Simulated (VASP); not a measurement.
# Ga32N31O (a cell with a defect) in VASP: single point with PBEsol

Aim: the single point of Ga32N31O (a cell with a defect) with PBEsol.

All numbers are computed with VASP 6.6.1; they aren't measurements. Logs are shortened: lines on timing, memory, paths and dates and some standing lists are left out, and cuts for length are marked.

## (1) The cell of the first run

The cell holds a defect, 64 atoms: a = 8.996 Å, b = 8.996 Å, c = 8.996 Å, α = 90.00°, β = 90.00°, γ = 90.00°.

## (2) Single point, PBEsol

INCAR reads:

```
  PREC = Accurate
  ENCUT = 520
  EDIFF = 1E-6
  ISMEAR = -1
  SIGMA = 0.05
  LREAL = Auto
  LASPH = T
  NELM = 120
  ALGO = Normal
  ISIF = 2
  LWAVE = F
  LCHARG = T
  GGA = PS
  LELF = T
  LVHAR = T
  NBANDS = 326
  NELECT = 576.0
  ISYM = 0
  GGA_COMPAT = F
```

KPOINTS reads:

```
Automatic mesh
0
Gamma
  1 1 1
  0.25 0.25 0.25
```

POSCAR reads:

```
Ga32N31O
1.0
    8.9962420000      0.0000000000      0.0000000000
    0.0000000000      8.9962420000      0.0000000000
    0.0000000000      0.0000000000      8.9962420000
Ga N O
32 31 1
Direct
    0.0003390000      0.0001820000      0.0003340000
    0.0004350000      0.0004420000      0.4996460000
    0.0004670000      0.4995830000      0.0005450000
    0.0009240000      0.5001260000      0.5002540000
    0.4996330000      0.0003920000      0.0003930000
    0.5000240000      0.0008020000      0.5001220000
    0.5001990000      0.5000060000      0.0009390000
    0.4947140000      0.4948260000      0.4947830000
    0.2499900000      0.2497780000      0.0003020000
    0.2495710000      0.2495750000      0.4996480000
    0.2497360000      0.7504500000      0.0005550000
    0.2492890000      0.7499850000      0.5001260000
    0.7505430000      0.2495940000      0.0006590000
    0.7500490000      0.2493110000      0.5001590000
    0.7501510000      0.7501190000      0.0010500000
    0.7552100000      0.7553810000      0.4950010000
    0.2500330000      0.0000960000      0.2500530000
    0.2496750000      0.0003760000      0.7504400000
    0.2495420000      0.4994940000      0.2495730000
    0.2492980000      0.4999860000      0.7502240000
    0.7503720000      0.0005030000      0.2497620000
    0.7501310000      0.0009860000      0.7502340000
    0.7501390000      0.5000950000      0.2495130000
    0.7554190000      0.4946900000      0.7554200000
    0.0002690000      0.2498770000      0.2500040000
    0.0006760000      0.2495510000      0.7506790000
    0.0005090000      0.7504770000      0.2497440000
    0.0008970000      0.7500750000      0.7501970000
    0.4996490000      0.2495880000      0.2496540000
    0.5000120000      0.2492440000      0.7499800000
    0.4999910000      0.7499240000      0.2492420000
    0.4951270000      0.7550000000      0.7551520000
    0.1251290000      0.1250040000      0.1251780000
    0.1249830000      0.1249840000      0.6250660000
    0.1249570000      0.6250680000      0.1250000000
    0.1251410000      0.6250060000      0.6252460000
    0.6250370000      0.1249900000      0.1250110000
    0.6250530000      0.1250250000      0.6250440000
    0.6251550000      0.6249840000      0.1251510000
    0.3752180000      0.3751090000      0.1250330000
    0.3756800000      0.3756830000      0.6256030000
    0.3752390000      0.8748700000      0.1250720000
    0.3758410000      0.8742040000      0.6244200000
    0.8749390000      0.3752080000      0.1252150000
    0.8744550000      0.3756370000      0.6245630000
    0.8749680000      0.8750240000      0.1251880000
    0.8743680000      0.8743970000      0.6258550000
    0.3751700000      0.1250090000      0.3751790000
    0.3751760000      0.1249610000      0.8748040000
    0.3755650000      0.6255410000      0.3756260000
    0.3758240000      0.6243210000      0.8743260000
    0.8748480000      0.1250500000      0.3752450000
    0.8750720000      0.1250880000      0.8751010000
    0.8743630000      0.6245260000      0.3759870000
    0.8743590000      0.6256860000      0.8744830000
    0.1249790000      0.3751830000      0.3752540000
    0.1251180000      0.3751260000      0.8750910000
    0.1250610000      0.8748530000      0.3753140000
    0.1250780000      0.8748930000      0.8749450000
    0.6255270000      0.3756990000      0.3757600000
    0.6244920000      0.3755910000      0.8743310000
    0.6242930000      0.8742780000      0.3756910000
    0.6257930000      0.8742660000      0.8744170000
    0.6249720000      0.6246700000      0.6247940000
```

Potentials or basis: VASP PAW PBE potentials, release 64 (Ga_d, N, O).

Started as:

```bash
> cat potpaw_PBE.64/Ga_d/POTCAR potpaw_PBE.64/N/POTCAR potpaw_PBE.64/O/POTCAR > POTCAR
> mpirun -np 1 vasp_std > vasp.out
```

OUTCAR:

```text
PREC = Accurate
   ENCUT = 520
   EDIFF = 1E-6
   ISMEAR = -1
   LREAL = Auto
   LASPH = T
   NELM = 120
   ISIF = 2
   GGA = PS
   NELECT = 576.0
   ISYM = 0

 ion  position               nearest neighbor table
   1  0.000  0.000  0.000-  33 1.94  46 1.95  53 1.95  59 1.95
   2  0.000  0.000  0.500-  34 1.95  58 1.95  52 1.95  47 1.96
   3  0.000  0.500  0.001-  35 1.94  57 1.95  44 1.95  55 1.96
   4  0.001  0.500  0.500-  56 1.94  36 1.94  54 1.95  45 1.95
   5  0.500  0.000  0.000-  42 1.95  49 1.95  37 1.95  63 1.96
   6  0.500  0.001  0.500-  48 1.94  38 1.94  43 1.95  62 1.95
[... 56 lines left out ...]
  63  0.626  0.874  0.874-  32 1.92  15 1.95  22 1.95   5 1.96
  64  0.625  0.625  0.625-   8 2.03  32 2.03  16 2.03  24 2.03

IMPORTANT INFORMATION: All symmetrisations will be switched off!
NOSYMM: (Re-)initialisation of all symmetry stuff for point group C_1.

----------------------------------------------------------------------------------------

                                     Primitive cell

  volume of cell :     728.0872

  direct lattice vectors                    reciprocal lattice vectors
     8.996242000  0.000000000  0.000000000     0.111157526  0.000000000  0.000000000
     0.000000000  8.996242000  0.000000000     0.000000000  0.111157526  0.000000000
     0.000000000  0.000000000  8.996242000     0.000000000  0.000000000  0.111157526

  length of vectors
     8.996242000  8.996242000  8.996242000     0.111157526  0.111157526  0.111157526

  position of ions in fractional coordinates (direct lattice)
     0.000339000  0.000182000  0.000334000
     0.000435000  0.000442000  0.499646000
     0.000467000  0.499583000  0.000545000
     0.000924000  0.500126000  0.500254000
     0.499633000  0.000392000  0.000393000
     0.500024000  0.000802000  0.500122000
[... 56 lines left out ...]
     0.625793000  0.874266000  0.874417000
     0.624972000  0.624670000  0.624794000

  ion indices of the primitive-cell ions
   primitive index   ion index
                 1           1
                 2           2
                 3           3
                 4           4
                 5           5
                 6           6
[... 56 lines left out ...]
                63          63
                64          64

----------------------------------------------------------------------------------------

 KPOINTS: Automatic mesh

Automatic generation of k-mesh.
 Grid dimensions read from file:
 generate k-points for:    1    1    1

 Generating k-lattice:

  Cartesian coordinates                     Fractional coordinates (reciprocal lattice)
     0.111157526  0.000000000  0.000000000     1.000000000  0.000000000  0.000000000
     0.000000000  0.111157526  0.000000000     0.000000000  1.000000000  0.000000000
     0.000000000  0.000000000  0.111157526     0.000000000  0.000000000  1.000000000

  Length of vectors
     0.111157526  0.111157526  0.111157526

  Shift w.r.t. Gamma in fractional coordinates (k-lattice)
     0.250000000  0.250000000  0.250000000

 Subroutine IBZKPT returns following result:
 ===========================================

 Found      4 irreducible k-points:

 Following reciprocal coordinates:
            Coordinates               Weight
  0.250000  0.250000  0.250000      2.000000
 -0.250000  0.250000  0.250000      2.000000
 -0.250000 -0.250000  0.250000      2.000000
  0.250000 -0.250000  0.250000      2.000000
   k-points           NKPTS =      4   k-points in BZ     NKDIM =      4   number of bands    NBANDS=    326
   number of dos      NEDOS =    301   number of ions     NIONS =     64
   total plane-waves  NPLWV = 343000
   dimension x,y,z NGX =    70 NGY =   70 NGZ =   70
   dimension x,y,z NGXF=   140 NGYF=  140 NGZF=  140
   ions per type =              32  31   1
   NGX,Y,Z   is equivalent  to a cutoff of  12.94, 12.94, 12.94 a.u.
   NGXF,Y,Z  is equivalent  to a cutoff of  25.87, 25.87, 25.87 a.u.
 SYSTEM =  unknown system
   PREC   = accura    normal or accurate (medium, high low for compatibility)
   ISTART =      0    job   : 0-new  1-cont  2-samecut
   ICHARG =      2    charge: 1-file 2-atom 10-const
   ISPIN  =      1    spin polarized calculation?
   LNONCOLLINEAR =      F non collinear calculations
   LSORBIT =      F    spin-orbit coupling
   LASPH  =      T    aspherical Exc in radial PAW
   ENCUT  =  520.0 eV  38.22 Ry    6.18 a.u.  16.73 16.73 16.73*2*pi/ulx,y,z
   NELM   =    120;   NELMIN=  2; NELMDL= -5     # of ELM steps
   EDIFF  = 0.1E-05   stopping-criterion for ELM
   LREAL  =      T    real-space projection
   EDIFFG = 0.1E-04   stopping-criterion for IOM
   NSW    =      0    number of steps for IOM
   IBRION =     -1    ionic relax: 0-MD 1-quasi-New 2-CG
   NFREE  =      0    steps in history (QN), initial steepest desc. (CG)
   ISIF   =      2    stress and relaxation
   ISYM   =      0    0-nonsym 1-usesym 2-fastsym
   POTIM  = 0.5000    time-step for ionic-motion
   TEBEG  =    0.0;   TEEND  =   0.0 temperature during run
   PSTRESS=    0.0 pullay stress
   NELECT =     576.0000    total number of electrons
   NUPDOWN=      -1.0000    fix difference up-down
   EMIN   =  10.00;   EMAX   =-10.00  energy-range for DOS
   EFERMI =   0.00;   METHOD = LEGACY
   ISMEAR =    -1;   SIGMA  =   0.05  broadening in eV -4-tet -1-fermi 0-gaus
   EFERMI_NEDOS =   21; number of points for ismear=-14 and -15
   IALGO  =     38    algorithm
   IMIX   =      4    mixing-type and parameters
     AMIX     =   0.40;   BMIX     =  1.00
     AMIX_MAG =   1.60;   BMIX_MAG =  1.00
  volume/ion in A,a.u.               =      11.38        76.77
  Fermi-wavevector in a.u.,A,eV,Ry     =   1.514100  2.861234 31.191336  2.292498
  Thomas-Fermi vector in A             =   2.623803
   LORBIT       =      0    0 simple, 1 ext, 2 COOP (PROOUT), +10 PAW based schemes
   GGA     = PS    functional components
   LHFCALC =     F    Hartree Fock is set to
   AEXX    =    0.0000 exact exchange contribution
   IVDW    =     0    specifies the selected vdW correction
   LEPSILON=     F    determine dielectric tensor
   LRPA    =     F    only Hartree local field effects (RPA)
 non-spin polarized calculation
  energy-cutoff  :      520.00
  volume of cell :      728.09
 maximum number of plane-waves:     19627
 NGX is ok and might be reduce to    70
   NGX = 33   NGY = 33   NGZ = 33

 number of electron     575.9999946 magnetization

 Free energy of the ion-electron system (eV)
  ---------------------------------------------------
  ext. energy  EPLUGINS =         0.00000000
  ---------------------------------------------------
  free energy    TOTEN  =      -425.20448372 eV

  energy without entropy =     -425.20448372  energy(sigma->0) =     -425.20448372

 E-fermi :   6.2904     XC(G=0): -11.9126

 val. band max:        5.0036977142   @ k =  -0.2500  -0.2500   0.2500
 cond. band min:       7.9205249270   @ k =   0.2500   0.2500   0.2500
 fundamental gap:      2.9168272128
 Fermi energy:         6.2903678836

 k-point     1 :       0.2500    0.2500    0.2500
  band No.  band energies     occupation
      1     -13.8264      2.00000
      2     -10.5752      2.00000
      3     -10.2431      2.00000
      4     -10.2426      2.00000
      5     -10.1868      2.00000
      6     -10.0260      2.00000
[... 292 lines left out ...]
    299       9.9940      0.00000
    300      10.0524      0.00000

 k-point     2 :      -0.2500    0.2500    0.2500
  band No.  band energies     occupation
      1     -13.8264      2.00000
      2     -10.5752      2.00000
      3     -10.2434      2.00000
      4     -10.2428      2.00000
      5     -10.1861      2.00000
      6     -10.0262      2.00000
[... 292 lines left out ...]
    299       9.9940      0.00000
    300      10.0518      0.00000

 k-point     3 :      -0.2500   -0.2500    0.2500
  band No.  band energies     occupation
      1     -13.8264      2.00000
      2     -10.5752      2.00000
      3     -10.2434      2.00000
      4     -10.2425      2.00000
      5     -10.1863      2.00000
      6     -10.0261      2.00000
[... 292 lines left out ...]
    299       9.9938      0.00000
    300      10.0518      0.00000

 k-point     4 :       0.2500   -0.2500    0.2500
  band No.  band energies     occupation
      1     -13.8264      2.00000
      2     -10.5752      2.00000
      3     -10.2429      2.00000
      4     -10.2425      2.00000
      5     -10.1869      2.00000
      6     -10.0257      2.00000
[... 292 lines left out ...]
    299       9.9938      0.00000
    300      10.0515      0.00000
 [bands above 300 left out]

------------------------ aborting loop because EDIFF is reached ----------------------------------------

  FORCE on cell =-STRESS in cart. coord.  units (eV):
  Direction    XX          YY          ZZ          XY          YZ          ZX
  --------------------------------------------------------------------------------------
  -------------------------------------------------------------------------------------
  Total      -11.1682184    -11.1686209    -11.1671181      0.0892165      0.0602335      0.0418393
  in kB      -24.5759941    -24.5768797    -24.5735727      0.1963235      0.1325456      0.0920685
  external PRESSURE =     -24.5754821 kB  Pullay stress =       0.0000000 kB

 VOLUME and BASIS-vectors are now :
 -----------------------------------------------------------------------------
  energy-cutoff  :      520.00
  volume of cell :      728.09
      direct lattice vectors                 reciprocal lattice vectors
     8.996242000  0.000000000  0.000000000     0.111157526  0.000000000  0.000000000
     0.000000000  8.996242000  0.000000000     0.000000000  0.111157526  0.000000000
     0.000000000  0.000000000  8.996242000     0.000000000  0.000000000  0.111157526

 POSITION                                       TOTAL-FORCE (eV/Angst)
 -----------------------------------------------------------------------------------
      0.00305      0.00164      0.00300        -0.005215     -0.005471     -0.001179
      0.00391      0.00398      4.49494         0.000330      0.005386      0.003985
      0.00420      4.49437      0.00490         0.000888      0.001314      0.004539
      0.00831      4.49925      4.50041         0.005192     -0.014588     -0.010088
      4.49482      0.00353      0.00354         0.002089      0.006707      0.006464
      4.49834      0.00721      4.49922        -0.002183      0.014032     -0.012070
[... 56 lines left out ...]
      5.62979      7.86511      7.86647        -0.010078     -0.006713     -0.015473
      5.62240      5.61968      5.62080         0.014617      0.023103      0.023628
 -----------------------------------------------------------------------------------
    total drift:                                0.003884      0.005547      0.001680

  FREE ENERGIE OF THE ION-ELECTRON SYSTEM (eV)
  ---------------------------------------------------
  free  energy   TOTEN  =      -425.2044837154 eV

  energy  without entropy=     -425.2044837154  energy(sigma->0) =     -425.20448372
```

It took 64 min on 1 thread of Intel Xeon 8259CL, shared host; peak memory 1.1 GiB.

What came out:

- Free energy: -425.2045 eV
- Largest force: 0.086 eV/Å

Forces in eV/Å, atoms in the order of the input:
```
Ga  -0.005 -0.005 -0.001
Ga   0.000  0.005  0.004
Ga   0.001  0.001  0.005
Ga   0.005 -0.015 -0.010
Ga   0.002  0.007  0.006
Ga  -0.002  0.014 -0.012
Ga  -0.009 -0.011  0.002
Ga  -0.040 -0.046 -0.040
Ga   0.002  0.003 -0.011
Ga  -0.003 -0.003  0.001
Ga  -0.010 -0.008 -0.014
Ga  -0.010 -0.001 -0.007
Ga  -0.005  0.001 -0.008
Ga   0.005 -0.009 -0.011
Ga   0.003 -0.002  0.001
Ga   0.038  0.033 -0.046
Ga  -0.012 -0.002 -0.007
Ga  -0.006 -0.002 -0.006
Ga  -0.006  0.009 -0.006
Ga  -0.005 -0.011 -0.006
Ga   0.003 -0.002 -0.012
Ga   0.001  0.000 -0.001
Ga  -0.001 -0.011 -0.014
Ga   0.031 -0.034  0.031
Ga  -0.014 -0.001  0.001
Ga  -0.014  0.002 -0.016
Ga  -0.004 -0.004 -0.007
Ga   0.001 -0.004 -0.001
Ga   0.001 -0.006 -0.007
Ga  -0.002 -0.007  0.008
Ga  -0.002  0.003 -0.004
Ga  -0.053  0.049  0.048
N    0.005 -0.003  0.004
N    0.014 -0.003  0.002
N    0.013 -0.003  0.012
N   -0.005  0.006 -0.003
N   -0.005 -0.001  0.007
N    0.003 -0.004  0.008
N   -0.002  0.003  0.000
N    0.003  0.005  0.006
N    0.004  0.010  0.008
N    0.000  0.001 -0.002
N    0.010 -0.005  0.014
N   -0.001 -0.001 -0.002
N   -0.001  0.012  0.001
N   -0.001 -0.008  0.005
N   -0.011 -0.009 -0.010
N    0.006  0.004  0.013
N    0.004  0.002  0.011
N    0.015  0.006  0.014
N    0.018  0.013  0.008
N    0.003  0.000  0.003
N   -0.008 -0.002 -0.002
N   -0.002 -0.001  0.002
N   -0.007 -0.006 -0.012
N    0.007  0.002  0.003
N    0.001  0.002 -0.003
N    0.003  0.003 -0.002
N    0.011  0.001  0.009
N    0.017  0.007  0.011
N   -0.001  0.014  0.006
N    0.013 -0.004  0.022
N   -0.010 -0.007 -0.015
O    0.015  0.023  0.024
```

Levels at points of the mesh, in eV from the Fermi level:
```
           k point  band 284  band 285  band 286  band 287  band 288  band 289  band 290  band 291  band 292  band 293
(0.25, 0.25, 0.25)     -1.70     -1.70     -1.66     -1.29     -1.29      1.63      2.54      2.92      2.92      2.98
```

Caveat: the cell carries a net charge on a neutralising background, which shifts energy and pressure; the cell is charged against a uniform background, so pressure and absolute levels hang on convention; the PAW data sets were made with another functional, which shifts forces and pressure a little.
